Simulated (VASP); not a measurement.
Write the native input for VASP 6.6.1 that does the following.

```yaml
Task: relaxation of cell and atoms
Functional: PBE
Potentials_or_basis: VASP PAW PBE potentials, release 64 (Be)
Cutoff: 600 eV
k_mesh: 30 × 30 × 30
Occupations: gaussian, width 0.1 eV
Spin: no spin polarisation
Dipole_correction: no
Further_INCAR_settings: ALGO = Normal; EDIFF = 1e-07; IBRION = 2; EDIFFG = -0.01; NSW = 100; ISIF = 3
```

The structure of Be lies in POSCAR:

```
Be
1.0
    0.0000000000      1.5789579829      1.5789579829
    1.5789579829      0.0000000000      1.5789579829
    1.5789579829      1.5789579829      0.0000000000
Be
1
Direct
    0.0000000000      0.0000000000      0.0000000000
```

This isn't the form of Be at room conditions, which is hcp.

One way to write it, as run:

INCAR

```
SYSTEM = Be
  PREC = Accurate
  ENCUT = 600
  EDIFF = 1E-7
  ISMEAR = 0
  SIGMA = 0.1
  LREAL = .False.
  LASPH = .True.
  NELM = 120
  ALGO = Normal
  ISIF = 3
  LWAVE = .False.
  LCHARG = .False.
  GGA = PE
  IBRION = 2
  NSW = 100
  EDIFFG = -0.01
  GGA_COMPAT = .False.
  NELMIN = 4
```

KPOINTS

```
Automatic mesh
0
Gamma
  30 30 30
  0 0 0
```

Potentials or basis: VASP PAW PBE potentials, release 64 (Be).

Command:

```bash
$ cat potpaw_PBE.64/Be/POTCAR > POTCAR
$ mpirun -np 1 vasp_std > vasp.out
```

It gave:

```yaml
Pressure_after_relaxing: 0.0 GPa
Band_gap_on_the_k_mesh: zero (bands 1 and 2 overlap by 0.70 eV)
```

It took 44 s on 1 thread of Intel Xeon 8481C (shared host), peak memory 0.14 GiB.
